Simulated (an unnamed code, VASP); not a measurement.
**Two plane-wave programs on H**

File INCAR:

```
SYSTEM = H
  ALGO = Normal
  EDIFF = 1E-7
  EDIFFG = -0.002
  ENCUT = 1230
  GGA = PS
  GGA_COMPAT = .False.
  IBRION = 2
  ISIF = 3
  ISMEAR = -1
  LASPH = .True.
  LCHARG = .False.
  LREAL = .False.
  LWAVE = .False.
  NELM = 120
  NELMIN = 4
  NSW = 100
  PREC = Accurate
  SIGMA = 0.05
```

KPOINTS

```
k-points
0
Gamma
  18 18 18
  0 0 0
```

Contents of POSCAR:

```
H
1.0
   -1.6915344700      1.6915344700      2.0584739900
    1.6915344700     -1.6915344700      2.0584739900
    1.6915344700      1.6915344700     -2.0584739900
H
2
Direct
    0.9098622900      0.9098622900      0.0000000000
    0.0901377100      0.0901377100      0.0000000000
```

Input for the unnamed code:

```yaml
crystal:
  lattice:
    - [-1.69153447, 1.69153447, 2.05847399]
    - [1.69153447, -1.69153447, 2.05847399]
    - [1.69153447, 1.69153447, -2.05847399]
  atoms:
    - { symbol: H, position: [0.90986229, 0.90986229, 0.0] }
    - { symbol: H, position: [0.09013771, 0.09013771, 0.0] }
kpoints:
  mp_grid: { grid: [18, 18, 18] }
scf:
  occupations: { method: fermi_dirac, width: 0.05 }
hamiltonian:
  xc: pbesol
  pseudopotentials: { kind: paw }
relax:
  f_tol: 0.002
  max_steps: 80
  cell: {}
output:
  forces: true
  stress: true
```

Alike in both runs: task relaxation of cell and atoms; functional PBEsol; k mesh 18 × 18 × 18; occupations fermi-dirac, width 0.05 eV; no spin polarisation.

|  | VASP | unnamed code |
| --- | --- | --- |
| version | VASP 6.6.1 | unnamed code |
| potentials or method | VASP PAW PBE potentials, release 64 (H_h) | PAW with the unnamed code's default frozen-core files, scalar-relativistic |
| plane-wave cutoff (eV) | 1230 | 420 |
| valence electrons in the cell | 2 | 2 |

|  | VASP | unnamed code | unnamed code less VASP |
| --- | --- | --- | --- |
| relaxed volume (Å³/atom) | 13.51 | 13.43 | -0.084 |
| relaxed length of the cell vector where the two differ most in proportion (Å) | 3.309 | 3.304 | -0.0054 |

VASP's potentials were made for PBE, not for PBEsol.

Cost of the runs:

- unnamed code: 33 s of wall time on 1 thread of an Intel Xeon Platinum 8375C (Ice Lake), started by `dft run input.yaml --threads 1 --pin off --max-ram 2048MiB --backend cpu --events-out ev --progress --plain --runs-dir out`.

Each run was timed once on a host shared with other jobs, which can slow it. The unnamed code's time covers its whole relaxation, of 13 steps. The unnamed code was a development build.
